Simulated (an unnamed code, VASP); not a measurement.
PtS2 in VASP and in the unnamed code

```
Pt S
1.0
     3.53800    0.00000    0.00000
    -1.76900    3.06400    0.00000
     0.00000    0.00000   29.68496
Pt S
1 2
Cartesian
  0.0000 0.0000 9.0000
  0.0000 2.0427 10.2397
  1.7690 1.0213 7.7603
```

Alike in both runs: task single point; functional PBE; k mesh 12 × 12 × 1; occupations fermi-dirac, width 0.02 eV; no spin polarisation.

|  | VASP | unnamed code |
| --- | --- | --- |
| version | VASP 6.6.1 | unnamed code |
| potentials or method | VASP PAW PBE potentials, release 64 (Pt, S) | plane waves, PAW |
| plane-wave cutoff (eV) | 520 | 420 |
| valence electrons in the cell | 22 | 30 |

|  | VASP | unnamed code | unnamed code less VASP |
| --- | --- | --- | --- |
| gap on the k mesh at the Fermi level (eV) | 1.83 | 1.83 | -0.005 |
| rms of the force components (eV/Å) | 0.040 | 0.058 | +0.0186 |

Atom by atom the forces differ by 0.019 eV/Å (rms over components). The functional is the same, so the differences come from potentials, cutoffs and numerics. VASP's potentials hold 22 valence electrons a cell and the unnamed code's 30, so a difference there can come from the potentials and not from the codes.

Spin-orbit coupling is off throughout.

How long it took:

- unnamed code: 4.2 s of wall time on 2 threads of an AMD EPYC 7R13 (Zen 3), started by `dft run input.yaml --threads 2 --pin off --max-ram 20275MiB --backend cpu --events-out ev --progress --plain --runs-dir out`.

Each time is that of a single run on a host shared with other jobs, which can slow it. A time includes anything else that the run computed. The unnamed code was a development build.
